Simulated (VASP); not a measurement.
Crystal: Ta.

```
CELL_PARAMETERS angstrom
1.58429 0.91469 2.04584
-1.58429 0.91469 2.04584
0.00000 -1.82938 2.04584
ATOMIC_POSITIONS crystal
Ta 0.00000 0.00000 0.00000
```

- Program: VASP 6.6.1
- Task: relaxation of cell and atoms
- Functional: PBEsol
- Potentials or basis: VASP PAW PBE potentials, release 64 (Ta_pv)
- Cutoff: 500 eV
- k mesh: 6 × 6 × 6
- Occupations: gaussian, width 0.1 eV
- Spin: no spin polarisation

At the start: pressure 5.0 GPa; volume 17.79 Å³/atom.

Q: Where does the relaxation end?

A: Over 10 steps the energy falls by 53.0 meV/atom and the volume is 18.10 Å³/atom (+1.7 %); space group R-3m (No. 166, to 0.1 Å) before and after.

Step by step:
```csv
step,energy change (eV),largest force (eV/Å),pressure (GPa),volume (Å³)
1,0.0000,0.0000,4.97,17.79
2,-0.0153,0.0000,-10.52,19.19
3,-0.0354,0.0000,-4.75,18.53
4,-0.0357,0.0000,-4.32,18.48
5,-0.0467,0.0000,4.88,17.68
6,-0.0504,0.0000,1.98,17.92
7,-0.0479,0.0000,0.50,18.05
8,-0.0525,0.0000,1.34,17.98
9,-0.0520,0.0000,-1.70,18.26
10,-0.0530,0.0000,0.02,18.10
```

Final structure:
```yaml
crystal:
  lattice:
    - [1.54559, 0.89235, 2.18676]
    - [-1.54559, 0.89235, 2.18676]
    - [0.00000, -1.78469, 2.18676]
  atoms:
    - { symbol: Ta, position: [0.00000, 0.00000, 0.00000] }
```

Caveat: the k points lie up to 0.42 Å⁻¹ apart in the final cell, too coarse for converged energies and pressures of a metal; the PAW data sets were made with another functional, which shifts forces and pressure a little.

The PBEsol cell relaxation behind this took 33 s (wall time) on one MPI rank of AMD EPYC 7R43 (Zen 3). The command was `mpirun -np 1 vasp_std > vasp.out`. The host was shared with other jobs, which can slow a run.
